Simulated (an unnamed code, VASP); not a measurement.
Two plane-wave programs on SnO2

```
Sn O
1.0
    -2.00007    2.00007    5.12368
     2.00007   -2.00007    5.12368
     2.00007    2.00007   -5.12368
Sn O
2 4
Direct
  0.75000 0.25000 0.50000
  0.00000 0.00000 0.00000
  0.79652 0.79652 0.00000
  0.95348 0.45348 0.50000
  0.20348 0.20348 0.00000
  0.54652 0.04652 0.50000
```

Alike in both runs: task single point; functional r2SCAN; k mesh 10 × 10 × 10; occupations gaussian, width 0.05 eV; no spin polarisation.

|  | VASP | unnamed code |
| --- | --- | --- |
| version | VASP 6.6.1 | unnamed code |
| potentials or method | VASP PAW PBE potentials, release 64 (Sn_d, O) | scalar-relativistic, plane waves, PAW |
| plane-wave cutoff (eV) | 520 | 500 |
| valence electrons in the cell | 52 | 52 |

|  | VASP | unnamed code | unnamed code less VASP |
| --- | --- | --- | --- |
| gap on the k mesh at the Fermi level (eV) | 2.30 | 2.28 | -0.024 |
| least direct gap on the mesh (eV) | 2.70 | 2.68 | -0.025 |
| pressure (GPa) | 0.1 | -0.9 | -0.99 |
| traceless stress, the component that is largest in VASP (GPa) | -0.27 | -0.53 | -0.257 |
| rms of the force components (eV/Å) | 0.005 | 0.024 | +0.0194 |

VASP's potentials were made for PBE, not for r2SCAN. Atom by atom the forces differ by 0.019 eV/Å (rms over components).

Time and hardware:

- unnamed code: 22 s of wall time on 2 threads of an Arm Neoverse V2, started by `dft run input.yaml --threads 2 --pin off --max-ram 5120MiB --backend cpu --events-out ev --progress --plain --runs-dir out`.

Each time is that of a single run on a shared host, so it is rough. A time includes anything else that the run computed. The unnamed code was a development build. These times show the scale of the cost.
